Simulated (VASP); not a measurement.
# BN (P6_3/mmc) in VASP: a series of runs, part 3 of 4

VASP 6.6.1.

**5. Vibrations by perturbation theory, LDA**

This run uses another cell than the first one, of 8.71 Å³/atom.

The input, INCAR:

```
SYSTEM = BN
  ALGO = Normal
  EDIFF = 1E-8
  ENCUT = 520
  GGA = CA
  IBRION = 8
  ISIF = 2
  ISMEAR = 0
  LASPH = .TRUE.
  LCHARG = .TRUE.
  LREAL = .FALSE.
  LWAVE = .FALSE.
  NBANDS = 16
  NELM = 60
  NSW = 1
  PREC = Accurate
  SIGMA = 0.01
```

The input, KPOINTS:

```
k-points
0
G
  8 8 4
  0 0 0
```

The input, POSCAR:

```
BN
1.0
    2.4889415616      0.0000000000      0.0000000000
   -1.2444707808      2.1554866209      0.0000000000
    0.0000000000      0.0000000000      6.4944880073
B N
2 2
Direct
    0.3333333333      0.6666666667      0.2500000000
    0.6666666667      0.3333333333      0.7500000000
    0.3333333333      0.6666666667      0.7500000000
    0.6666666667      0.3333333333      0.2500000000
```

Potentials or basis: VASP PAW LDA potentials, release 64 (B, N).

Launch:

```
cat potpaw_LDA.64/B/POTCAR potpaw_LDA.64/N/POTCAR > POTCAR
mpirun -np 1 vasp_std > vasp.out
```

OUTCAR:

```text
SYSTEM = BN
   EDIFF = 1E-8
   ENCUT = 520
   GGA = CA
   IBRION = 8
   ISIF = 2
   ISMEAR = 0
   LASPH = .TRUE.
   LREAL = .FALSE.
   NELM = 60
   NSW = 1
   PREC = Accurate

 ion  position               nearest neighbor table
   1  0.333  0.667  0.250-   4 1.44   4 1.44   4 1.44
   2  0.667  0.333  0.750-   3 1.44   3 1.44   3 1.44
   3  0.333  0.667  0.750-   2 1.44   2 1.44   2 1.44
   4  0.667  0.333  0.250-   1 1.44   1 1.44   1 1.44

  LATTYP: Found a hexagonal cell.
 ALAT       =     2.4889415616
 C/A-ratio  =     2.6093372812

  Lattice vectors:

 A1 = (   2.4889415616,   0.0000000000,   0.0000000000)
 A2 = (  -1.2444707808,   2.1554866209,   0.0000000000)
 A3 = (   0.0000000000,   0.0000000000,   6.4944880073)

Analysis of symmetry for initial positions (statically):
=====================================================================
 Subroutine PRICEL returns:
 Original cell was already a primitive cell.

 Routine SETGRP: Setting up the symmetry group for a
 hexagonal supercell.

 Subroutine GETGRP returns: Found 24 space group operations
 (whereof 12 operations were pure point group operations)
 out of a pool of 24 trial point group operations.

The static configuration has the point symmetry D_3d.
 The point group associated with its full space group is D_6h.

Analysis of symmetry for dynamics (positions and initial velocities):
=====================================================================
 Subroutine PRICEL returns:
 Original cell was already a primitive cell.

 Routine SETGRP: Setting up the symmetry group for a
 hexagonal supercell.

 Subroutine GETGRP returns: Found 24 space group operations
 (whereof 12 operations were pure point group operations)
 out of a pool of 24 trial point group operations.

The dynamic configuration has the point symmetry D_3d.
 The point group associated with its full space group is D_6h.

 Subroutine INISYM returns: Found 24 space group operations
 (whereof 12 operations are pure point group operations),
 and found     1 'primitive' translations

----------------------------------------------------------------------------------------

                                     Primitive cell

  volume of cell :      34.8422

[... 614 lines left out ...]
  Total        0.1690146      0.1690146     -0.0393468      0.0000000     -0.0000000      0.0000000
  in kB        7.7719470      7.7719470     -1.8093208      0.0000000     -0.0000000      0.0000000
  external PRESSURE =       4.5781911 kB  Pullay stress =       0.0000000 kB

 VOLUME and BASIS-vectors are now :
 -----------------------------------------------------------------------------
  energy-cutoff  :      520.00
  volume of cell :       34.84
      direct lattice vectors                 reciprocal lattice vectors
     2.488941562  0.000000000  0.000000000     0.401777211  0.231966181  0.000000000
    -1.244470781  2.155486621  0.000000000     0.000000000  0.463932362  0.000000000
     0.000000000  0.000000000  6.494488007     0.000000000  0.000000000  0.153976726

 POSITION                                       TOTAL-FORCE (eV/Angst)
 -----------------------------------------------------------------------------------
     -0.00000      1.43699      1.62362         0.000000     -0.000000      0.000000
      1.24447      0.71850      4.87087        -0.000000      0.000000      0.000000
     -0.00000      1.43699      4.87087         0.000000      0.000000      0.000000
      1.24447      0.71850      1.62362        -0.000000     -0.000000      0.000000
 -----------------------------------------------------------------------------------
    total drift:                               -0.000000      0.000000      0.000000

  FREE ENERGIE OF THE ION-ELECTRON SYSTEM (eV)
  ---------------------------------------------------
  free  energy   TOTEN  =       -38.5803860916 eV

  energy  without entropy=      -38.5803860916  energy(sigma->0) =      -38.58038609

[... ionic steps 2 to 9 ...]

--------------------------------------- Ionic step       10  -------------------------------------------

------------------------ aborting loop because EDIFF is reached ----------------------------------------

[... ionic steps 11 to 11 ...]

--------------------------------------- Ionic step       12  -------------------------------------------

 Free energy of the ion-electron system (eV)
  ---------------------------------------------------
  ---------------------------------------------------
  free energy    TOTEN  =        -0.26513774 eV

  energy without entropy =       -0.26513774

------------------------ aborting loop because EDIFF is reached ----------------------------------------

 INTERNAL STRAIN TENSOR  FOR ION    3  DIRECTION 3   (eV/Angst):
 -----------------------------------------------------------------------------
     0.00141  0.00000  0.00000
    -0.00000  0.00141  0.00000
     0.00000 -0.00000 -0.00207

 INTERNAL STRAIN TENSOR FOR ION    4 for displacements in x,y,z  (eV/Angst):
          X           Y           Z          XY          YZ          ZX
  --------------------------------------------------------------------------------
  x     0.00000     0.00000     0.00000    13.60739     0.00000     0.00000
  y    13.60739   -13.60739     0.00000     0.00000     0.00000     0.00000
  z     0.00000    -0.00000     0.00000     0.00000    -0.00000     0.00000

 SECOND DERIVATIVES (NOT SYMMETRIZED)
 ------------------------------------
               1X          1Y          1Z          2X          2Y          2Z          3X          3Y          3Z          4X          4Y          4Z
  1X   -42.878132    0.000000    0.000000    0.000973    0.000000    0.000000    0.019229    0.000000    0.000000   42.857930    0.000000    0.000000
  1Y    -0.000000  -42.878132    0.000000   -0.000000    0.000973    0.000000   -0.000000    0.019229    0.000000    0.000000   42.857930    0.000000
  1Z     0.000000    0.000000  -13.753307    0.000000    0.000000    1.092768    0.000000   -0.000000   -0.923271    0.000000    0.000000   13.583809
  2X     0.000973    0.000000    0.000000  -42.878132    0.000000    0.000000   42.857930    0.000000    0.000000    0.019229    0.000000    0.000000
  2Y    -0.000000    0.000973    0.000000   -0.000000  -42.878132    0.000000    0.000000   42.857930    0.000000   -0.000000    0.019229    0.000000
  2Z     0.000000    0.000000    1.092768    0.000000    0.000000  -13.753307    0.000000    0.000000   13.583809    0.000000   -0.000000   -0.923271
  3X     0.018444   -0.000000    0.000000   42.863064    0.000000    0.000000  -42.946577    0.000000    0.000000    0.065069    0.000000    0.000000
  3Y     0.000000    0.018444    0.000000    0.000000   42.863064    0.000000    0.000000  -42.946577    0.000000    0.000000    0.065069    0.000000
  3Z     0.000000    0.000000   -0.905934    0.000000    0.000000   13.571202   -0.000000    0.000000  -13.952349    0.000000    0.000000    1.287081
  4X    42.863064    0.000000    0.000000    0.018444   -0.000000    0.000000    0.065069    0.000000    0.000000  -42.946577    0.000000    0.000000
  4Y     0.000000   42.863064    0.000000    0.000000    0.018444    0.000000    0.000000    0.065069    0.000000    0.000000  -42.946577    0.000000
  4Z     0.000000    0.000000   13.571202    0.000000    0.000000   -0.905934    0.000000    0.000000    1.287081   -0.000000    0.000000  -13.952349

 Eigenvectors and eigenvalues of the dynamical matrix
 ----------------------------------------------------

   1 f  =   41.450166 THz   260.439073 2PiTHz 1382.628706 cm-1   171.424035 meV
             X         Y         Z           dx          dy          dz
     -0.000000  1.436991  1.623622    -0.000001    0.530884   -0.000000
      1.244471  0.718496  4.870866     0.000001   -0.530884    0.000000
     -0.000000  1.436991  4.870866    -0.000001    0.467078    0.000000
      1.244471  0.718496  1.623622     0.000001   -0.467078    0.000000
[... 71 lines left out ...]
  12 f/i=    0.002086 THz     0.013106 2PiTHz    0.069576 cm-1     0.008626 meV
             X         Y         Z           dx          dy          dz
     -0.000000  1.436991  1.623622     0.000000   -0.000000    0.466802
      1.244471  0.718496  4.870866     0.000000   -0.000000    0.466802
     -0.000000  1.436991  4.870866     0.000000   -0.000000    0.531127
      1.244471  0.718496  1.623622     0.000000   -0.000000    0.531127

--------------------------------------------------------------------------------------------------------

 ELASTIC MODULI CONTR FROM IONIC RELAXATION (kBar)
 Direction    XX          YY          ZZ          XY          YZ          ZX
 --------------------------------------------------------------------------------
 XX        -469.8079    469.8079     -0.0000     -0.0000     -0.0000      0.0000
 YY         469.8079   -469.8079      0.0000      0.0000      0.0000     -0.0000
 ZZ          -0.0000      0.0000     -0.0000     -0.0000      0.0000     -0.0000
 XY          -0.0000      0.0000     -0.0000   -469.8079     -0.0000     -0.0000
 YZ          -0.0000      0.0000      0.0000     -0.0000     -0.0000      0.0000
 ZX           0.0000     -0.0000     -0.0000     -0.0000      0.0000     -0.0000
 --------------------------------------------------------------------------------
```

OSZICAR:

```text
N       E                     dE             d eps       ncg     rms          rms(c)
DAV:   1     0.455203681233E+02    0.45520E+02   -0.79791E+03   960   0.926E+02
DAV:   2    -0.397308967142E+02   -0.85251E+02   -0.77295E+02  1328   0.212E+02
DAV:   3    -0.426321158308E+02   -0.29012E+01   -0.28848E+01  1248   0.385E+01
DAV:   4    -0.426471144357E+02   -0.14999E-01   -0.14995E-01  1176   0.319E+00
[... 64 lines left out ...]
RMM:   7    -0.265137391634E+00    0.12989E-04   -0.91438E-08  1768   0.128E-03    0.124E-04
RMM:   8    -0.265137504224E+00   -0.11259E-06   -0.12583E-08  1978   0.199E-04    0.155E-05
RMM:   9    -0.265137694411E+00   -0.19019E-06    0.13259E-08  1869   0.360E-05    0.856E-06
RMM:  10    -0.265137744105E+00   -0.49695E-07    0.44454E-08  1985   0.271E-05    0.732E-07
RMM:  11    -0.265137739639E+00    0.44664E-08    0.93251E-08  1392   0.211E-05    0.383E-07
 Linear response finished
```

stdout:

```text
POSCAR found type information on POSCAR B N
 POSCAR found :  2 types and       4 ions
 scaLAPACK will be used
 LDA part: xc-table for (Slater(with rela. corr.)+CA(PZ))
 , standard interpolation
 POSCAR, INCAR and KPOINTS ok, starting setup
 FFT: planning ... GRIDC
 FFT: planning ... GRID_SOFT
 FFT: planning ... GRID
 WAVECAR not read
 entering main loop
 Linear response reoptimize wavefunctions to high precision
 Linear response DOF=           4
 Linear response progress:
 first order change of Fermi-energy  -0.13297E-03
 force on displaced ion       1 direction 1 : -42.878   0.010   0.000
 Linear response progress:
 first order change of Fermi-energy   0.83882E-04
 force on displaced ion       1 direction 3 :   0.000  -0.000 -13.753
 Linear response progress:
 first order change of Fermi-energy  -0.40474E-03
 force on displaced ion       3 direction 1 : -42.947   0.006   0.000
 Linear response progress:
 first order change of Fermi-energy   0.13264E-03
 force on displaced ion       3 direction 3 :   0.000  -0.000 -13.952
 Linear response finished
```

Wall time 92 s (1 thread of AMD EPYC 9R45 (Zen 5), shared host); peak memory 0.23 GiB.

What came out:

- Highest phonon frequency at Γ, LO-TO splitting left out: 1383 cm⁻¹

Phonon frequencies in cm⁻¹ (negative: imaginary):
| q point | frequencies |
| --- | --- |
| (0.000, 0.000, 0.000) | 0 0 0 48 48 110 751 811 1383 1383 1383 1383 |

Caveat: the k points lie up to 0.36 Å⁻¹ apart.

(Continued in part 4 of 4.)
